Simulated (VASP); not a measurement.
# TiTeSe in VASP: a series of runs

The runs below take TiTeSe through single point, with PBE, r2SCAN.

Program: VASP 6.6.1. These are calculated values, not measurements. Logs are shortened: lines on timing, memory, paths and dates and some standing lists are left out, and cuts for length are marked.

### Step 1. The cell of the first run

The cell holds a slab with vacuum, 3 atoms: a = 3.632 Å, b = 3.632 Å, c = 31.281 Å, α = 90.00°, β = 90.00°, γ = 120.00°.

### Step 2. Single point, PBE

The input, INCAR:

```
PREC = Accurate ; ENCUT = 400
EDIFF = 1E-6 ; ISMEAR = 0
SIGMA = 0.01 ; LREAL = F
LASPH = T ; NELM = 120
ALGO = Normal ; ISIF = 2
LWAVE = F ; LCHARG = T
LDIPOL = T ; IDIPOL = 3
DIPOL = 0.5 0.5 0.288 ; GGA = PE
LELF = T ; LVHAR = T
LVACPOTAV = T ; NBANDS = 19
GGA_COMPAT = F ; NELMDL = -8
```

The input, KPOINTS:

```
Automatic mesh
0
Gamma
  12 12 1
```

The input, POSCAR:

```
TiTeSe
1.0
    3.6320365957      0.0000000000      0.0000000000
   -1.8160182979      3.1454359594      0.0000000000
    0.0000000000      0.0000000000     31.2814271632
Ti Se Te
1 1 1
Direct
    0.3333333333      0.6666666667      0.2921917649
    0.6666666667      0.3333333333      0.3388938767
    0.6666666667      0.3333333333      0.2320463332
```

Potentials or basis: VASP PAW PBE potentials, release 64 (Ti_sv, Se, Te).

Launch:

```
$ cat potpaw_PBE.64/Ti_sv/POTCAR potpaw_PBE.64/Se/POTCAR potpaw_PBE.64/Te/POTCAR > POTCAR
$ mpirun -np 1 vasp_std > vasp.out
```

OUTCAR:

```text
PREC = Accurate
   ENCUT = 400
   EDIFF = 1E-6
   ISMEAR = 0
   LREAL = F
   LASPH = T
   NELM = 120
   ISIF = 2
   GGA = PE
   NELMDL = -8

 ion  position               nearest neighbor table
   1  0.333  0.667  0.292-   2 2.56   2 2.56   2 2.56   3 2.82   3 2.82   3 2.82
   2  0.667  0.333  0.339-   1 2.56   1 2.56   1 2.56
   3  0.667  0.333  0.232-   1 2.82   1 2.82   1 2.82

  LATTYP: Found a hexagonal cell.
 ALAT       =     3.6320365957
 C/A-ratio  =     8.6126409630

  Lattice vectors:

 A1 = (   3.6320365957,   0.0000000000,   0.0000000000)
 A2 = (  -1.8160182979,   3.1454359594,   0.0000000000)
 A3 = (   0.0000000000,   0.0000000000,  31.2814271632)

Analysis of symmetry for initial positions (statically):
=====================================================================
 Subroutine PRICEL returns:
 Original cell was already a primitive cell.

 Routine SETGRP: Setting up the symmetry group for a
 hexagonal supercell.

 Subroutine GETGRP returns: Found  6 space group operations
 (whereof  6 operations were pure point group operations)
 out of a pool of 24 trial point group operations.

The static configuration has the point symmetry C_3v.

Analysis of symmetry for dynamics (positions and initial velocities):
=====================================================================
 Subroutine PRICEL returns:
 Original cell was already a primitive cell.

 Routine SETGRP: Setting up the symmetry group for a
 hexagonal supercell.

 Subroutine GETGRP returns: Found  6 space group operations
 (whereof  6 operations were pure point group operations)
 out of a pool of 24 trial point group operations.

The dynamic configuration has the point symmetry C_3v.

 Subroutine INISYM returns: Found  6 space group operations
 (whereof  6 operations are pure point group operations),
 and found     1 'primitive' translations

----------------------------------------------------------------------------------------

                                     Primitive cell

  volume of cell :     357.3696

  direct lattice vectors                    reciprocal lattice vectors
     3.632036596  0.000000000  0.000000000     0.275327622  0.158960477  0.000000000
    -1.816018298  3.145435959  0.000000000     0.000000000  0.317920954  0.000000000
     0.000000000  0.000000000 31.281427163     0.000000000  0.000000000  0.031967851

  length of vectors
     3.632036596  3.632036596 31.281427163     0.317920954  0.317920954  0.031967851

  position of ions in fractional coordinates (direct lattice)
     0.333333333  0.666666667  0.292191765
     0.666666667  0.333333333  0.338893877
     0.666666667  0.333333333  0.232046333

  ion indices of the primitive-cell ions
   primitive index   ion index
                 1           1
                 2           2
                 3           3

----------------------------------------------------------------------------------------

 KPOINTS: Automatic mesh

Automatic generation of k-mesh.
 Grid dimensions read from file:
 generate k-points for:   12   12    1

 Generating k-lattice:

  Cartesian coordinates                     Fractional coordinates (reciprocal lattice)
     0.022943969  0.013246706  0.000000000     0.083333333  0.000000000  0.000000000
     0.000000000  0.026493413  0.000000000     0.000000000  0.083333333  0.000000000
     0.000000000  0.000000000  0.031967851     0.000000000  0.000000000  1.000000000

  Length of vectors
     0.026493413  0.026493413  0.031967851

  Shift w.r.t. Gamma in fractional coordinates (k-lattice)
     0.000000000  0.000000000  0.000000000

 Subroutine IBZKPT returns following result:
 ===========================================

 Found     19 irreducible k-points:

 Following reciprocal coordinates:
            Coordinates               Weight
  0.000000  0.000000  0.000000      1.000000
  0.083333  0.000000  0.000000      6.000000
  0.166667 -0.000000  0.000000      6.000000
  0.250000 -0.000000  0.000000      6.000000
  0.333333  0.000000  0.000000      6.000000
  0.416667 -0.000000  0.000000      6.000000
[... 11 lines left out ...]
  0.333333  0.250000  0.000000     12.000000
  0.333333  0.333333  0.000000      2.000000
   k-points           NKPTS =     19   k-points in BZ     NKDIM =     19   number of bands    NBANDS=     19
   number of dos      NEDOS =    301   number of ions     NIONS =      3
   total plane-waves  NPLWV = 120960
   dimension x,y,z NGX =    24 NGY =   24 NGZ =  210
   dimension x,y,z NGXF=    48 NGYF=   48 NGZF=  420
   ions per type =               1   1   1
   NGX,Y,Z   is equivalent  to a cutoff of  10.99, 10.99, 11.16 a.u.
   NGXF,Y,Z  is equivalent  to a cutoff of  21.97, 21.97, 22.32 a.u.
 SYSTEM =  unknown system
   PREC   = accura    normal or accurate (medium, high low for compatibility)
   ISTART =      0    job   : 0-new  1-cont  2-samecut
   ICHARG =      2    charge: 1-file 2-atom 10-const
   ISPIN  =      1    spin polarized calculation?
   LNONCOLLINEAR =      F non collinear calculations
   LSORBIT =      F    spin-orbit coupling
   LASPH  =      T    aspherical Exc in radial PAW
   ENCUT  =  400.0 eV  29.40 Ry    5.42 a.u.   5.92  5.92 51.01*2*pi/ulx,y,z
   NELM   =    120;   NELMIN=  2; NELMDL= -8     # of ELM steps
   EDIFF  = 0.1E-05   stopping-criterion for ELM
   LREAL  =      F    real-space projection
   EDIFFG = 0.1E-04   stopping-criterion for IOM
   NSW    =      0    number of steps for IOM
   IBRION =     -1    ionic relax: 0-MD 1-quasi-New 2-CG
   NFREE  =      0    steps in history (QN), initial steepest desc. (CG)
   ISIF   =      2    stress and relaxation
   ISYM   =      2    0-nonsym 1-usesym 2-fastsym
   POTIM  = 0.5000    time-step for ionic-motion
   TEBEG  =    0.0;   TEEND  =   0.0 temperature during run
   PSTRESS=    0.0 pullay stress
   NELECT =      24.0000    total number of electrons
   NUPDOWN=      -1.0000    fix difference up-down
   EMIN   =  10.00;   EMAX   =-10.00  energy-range for DOS
   EFERMI =   0.00;   METHOD = LEGACY
   ISMEAR =     0;   SIGMA  =   0.01  broadening in eV -4-tet -1-fermi 0-gaus
   EFERMI_NEDOS =   21; number of points for ismear=-14 and -15
   IALGO  =     38    algorithm
   IMIX   =      4    mixing-type and parameters
     AMIX     =   0.40;   BMIX     =  1.00
     AMIX_MAG =   1.60;   BMIX_MAG =  1.00
  volume/ion in A,a.u.               =     119.12       803.88
  Fermi-wavevector in a.u.,A,eV,Ry     =   0.665436  1.257491  6.024722  0.442805
  Thomas-Fermi vector in A             =   1.739430
   LORBIT       =      0    0 simple, 1 ext, 2 COOP (PROOUT), +10 PAW based schemes
   GGA     = PE    functional components
   LHFCALC =     F    Hartree Fock is set to
   AEXX    =    0.0000 exact exchange contribution
   IVDW    =     0    specifies the selected vdW correction
   LEPSILON=     F    determine dielectric tensor
   LRPA    =     F    only Hartree local field effects (RPA)
 non-spin polarized calculation
 Gauss-broadening in eV      SIGMA  =   0.01
  energy-cutoff  :      400.00
  volume of cell :      357.37
 maximum number of plane-waves:      6530
 NGX is ok and might be reduce to    24
   NGX = 11   NGY = 11   NGZ =103

 dipolmoment           0.000000      0.000000      0.000286 electrons x Angstroem

 number of electron      23.9999992 magnetization

 dipolmoment           0.000000      0.000000     -0.000512 electrons x Angstroem

 Free energy of the ion-electron system (eV)
  ---------------------------------------------------
  ext. energy  EPLUGINS =         0.00000000
  ---------------------------------------------------
  free energy    TOTEN  =       -16.91445692 eV

  energy without entropy =      -16.91445692  energy(sigma->0) =      -16.91445692

 E-fermi :  -3.0514     XC(G=0):  -2.4080

 val. band max:       -3.1595253963   @ k =   0.0000   0.0000   0.0000
 cond. band min:      -2.9236029846   @ k =   0.4167  -0.0000   0.0000
 fundamental gap:      0.2359224117
 Fermi energy:        -3.0514488544

 k-point     1 :       0.0000    0.0000    0.0000
  band No.  band energies     occupation
      1     -60.3118      2.00000
      2     -36.6052      2.00000
      3     -36.6052      2.00000
      4     -36.4625      2.00000
      5     -16.2891      2.00000
      6     -14.4503      2.00000
[... 11 lines left out ...]
     18       1.2903      0.00000
     19       1.9081      0.00000

 k-point     2 :       0.0833    0.0000    0.0000
  band No.  band energies     occupation
      1     -60.3115      2.00000
      2     -36.6096      2.00000
      3     -36.6062      2.00000
      4     -36.4615      2.00000
      5     -16.2360      2.00000
      6     -14.3826      2.00000
[... 11 lines left out ...]
     18       1.5359      0.00000
     19       2.0314      0.00000

 k-point     3 :       0.1667   -0.0000    0.0000
  band No.  band energies     occupation
      1     -60.3105      2.00000
      2     -36.6215      2.00000
      3     -36.6089      2.00000
      4     -36.4590      2.00000
      5     -16.0867      2.00000
      6     -14.1848      2.00000
[... 11 lines left out ...]
     18       1.9253      0.00000
     19       2.3506      0.00000

 k-point     4 :       0.2500   -0.0000    0.0000
  band No.  band energies     occupation
      1     -60.3094      2.00000
      2     -36.6377      2.00000
      3     -36.6127      2.00000
      4     -36.4555      2.00000
      5     -15.8721      2.00000
      6     -13.8767      2.00000
[... 297 lines left out ...]
     18       2.4025      0.00000
     19       3.5698      0.00000

 k-point    18 :       0.3333    0.2500    0.0000
  band No.  band energies     occupation
      1     -60.3064      2.00000
      2     -36.6593      2.00000
      3     -36.6379      2.00000
      4     -36.4472      2.00000
      5     -15.3141      2.00000
      6     -12.8746      2.00000
[... 11 lines left out ...]
     18       2.0648      0.00000
     19       3.1670      0.00000

 k-point    19 :       0.3333    0.3333    0.0000
  band No.  band energies     occupation
      1     -60.3062      2.00000
      2     -36.6557      2.00000
      3     -36.6442      2.00000
      4     -36.4468      2.00000
      5     -15.2813      2.00000
      6     -12.8042      2.00000
[... 11 lines left out ...]
     18       2.1712      0.00000
     19       2.6572      0.00000

------------------------ aborting loop because EDIFF is reached ----------------------------------------

  FORCE on cell =-STRESS in cart. coord.  units (eV):
  Direction    XX          YY          ZZ          XY          YZ          ZX
  --------------------------------------------------------------------------------------
  -------------------------------------------------------------------------------------
  Total       -0.0059048     -0.0059048      0.6269268      0.0000000      0.0000000      0.0000000
  in kB       -0.0264729     -0.0264729      2.8106698      0.0000000      0.0000000      0.0000000
  external PRESSURE =       0.9192413 kB  Pullay stress =       0.0000000 kB

 VOLUME and BASIS-vectors are now :
 -----------------------------------------------------------------------------
  energy-cutoff  :      400.00
  volume of cell :      357.37
      direct lattice vectors                 reciprocal lattice vectors
     3.632036596  0.000000000  0.000000000     0.275327622  0.158960477  0.000000000
    -1.816018298  3.145435959  0.000000000     0.000000000  0.317920954  0.000000000
     0.000000000  0.000000000 31.281427163     0.000000000  0.000000000  0.031967851

 POSITION                                       TOTAL-FORCE (eV/Angst)
 -----------------------------------------------------------------------------------
     -0.00000      2.09696      9.14018        -0.000000      0.000000      0.126399
      1.81602      1.04848     10.60108        -0.000000     -0.000000      0.140740
      1.81602      1.04848      7.25874         0.000000     -0.000000     -0.267139
 -----------------------------------------------------------------------------------
    total drift:                                0.000000     -0.000000      0.000101

  FREE ENERGIE OF THE ION-ELECTRON SYSTEM (eV)
  ---------------------------------------------------
  free  energy   TOTEN  =       -16.9144569225 eV

  energy  without entropy=      -16.9144569225  energy(sigma->0) =      -16.91445692

 vacuum level on the upper side and lower side of the slab         2.252         2.260
```

Run time: 2.5 min. Hardware: 1 thread of Intel Xeon 6975P-C (Granite Rapids), shared host; peak memory 0.36 GiB.

Results:

```yaml
Free_energy: -16.9145 eV
Largest_force: 0.267 eV/Å
Band_gap_on_the_k_mesh: 0.24 eV (least direct gap 0.65 eV)
```

Forces on the atoms (eV/Å):
```
Ti   0.000  0.000  0.126
Se   0.000  0.000  0.141
Te   0.000  0.000 -0.267
```

Levels at points of the mesh, in eV from the valence-band top:
```tsv
k point	band 9	band 10	band 11	band 12	band 13	band 14	band 15	band 16
(0.00, 0.00, 0.00)	-1.63	-1.13	0.00	0.00	1.21	2.71	2.71	3.07
(0.50, 0.00, 0.00)	-2.92	-1.93	-0.74	-0.41	0.25	1.70	1.96	3.04
```

Caveat: spin-orbit coupling is left out, which moves the levels of the heavy elements.

### Step 3. Single point, r2SCAN

POSCAR is that of step 2.

The input, INCAR.step1:

```
  ALGO = Normal
  DIPOL = 0.5 0.5 0.288
  EDIFF = 1E-5
  ENCUT = 440
  GGA = PE
  GGA_COMPAT = False
  IDIPOL = 3
  ISMEAR = 0
  LASPH = True
  LCHARG = False
  LDIPOL = True
  LREAL = False
  LWAVE = True
  NBANDS = 19
  NELM = 120
  NELMDL = -8
  PREC = Accurate
  SIGMA = 0.01
```

The input, INCAR.step2:

```
  ALGO = Normal
  DIPOL = 0.5 0.5 0.288
  EDIFF = 1E-6
  ENCUT = 440
  GGA_COMPAT = False
  IDIPOL = 3
  ISIF = 2
  ISMEAR = 0
  ISTART = 1
  LASPH = True
  LCHARG = False
  LDIPOL = True
  LMIXTAU = True
  LREAL = False
  LWAVE = False
  METAGGA = R2SCAN
  NBANDS = 19
  NELM = 120
  PREC = Accurate
  SIGMA = 0.01
```

The input, KPOINTS:

```
k-points
0
Gamma
  12 12 1
```

Potentials or basis: VASP PAW PBE potentials, release 64 (Ti_sv, Se, Te).

Launch:

```
$ cat potpaw_PBE.64/Ti_sv/POTCAR potpaw_PBE.64/Se/POTCAR potpaw_PBE.64/Te/POTCAR > POTCAR
$ cp INCAR.step1 INCAR
$ mpirun -np 1 vasp_std > vasp.out
$ cp INCAR.step2 INCAR
$ mpirun -np 1 vasp_std > vasp.out
```

It took 10 min on 1 thread of Intel Xeon 6975P-C (Granite Rapids), shared host; peak memory 0.52 GiB.

Results (log left out):

* Free energy: -55.5020 eV
* Largest force: 0.034 eV/Å
* Band gap on the k mesh: 0.49 eV (least direct gap 0.96 eV)

Forces on the atoms (eV/Å):
```
Ti   0.000  0.000 -0.007
Se   0.000  0.000  0.034
Te   0.000  0.000 -0.027
```

Levels at points of the mesh, in eV from the valence-band top:
| k point | band 9 | band 10 | band 11 | band 12 | band 13 | band 14 | band 15 | band 16 |
| --- | --- | --- | --- | --- | --- | --- | --- | --- |
| (0.00, 0.00, 0.00) | -1.71 | -1.16 | 0.00 | 0.00 | 1.55 | 2.87 | 2.87 | 3.28 |
| (0.50, 0.00, 0.00) | -3.03 | -2.06 | -0.79 | -0.47 | 0.50 | 1.93 | 2.28 | 3.26 |

Caveat: the PAW data sets were made with another functional, which shifts forces and pressure a little; spin-orbit coupling is left out, which moves the levels of the heavy elements.
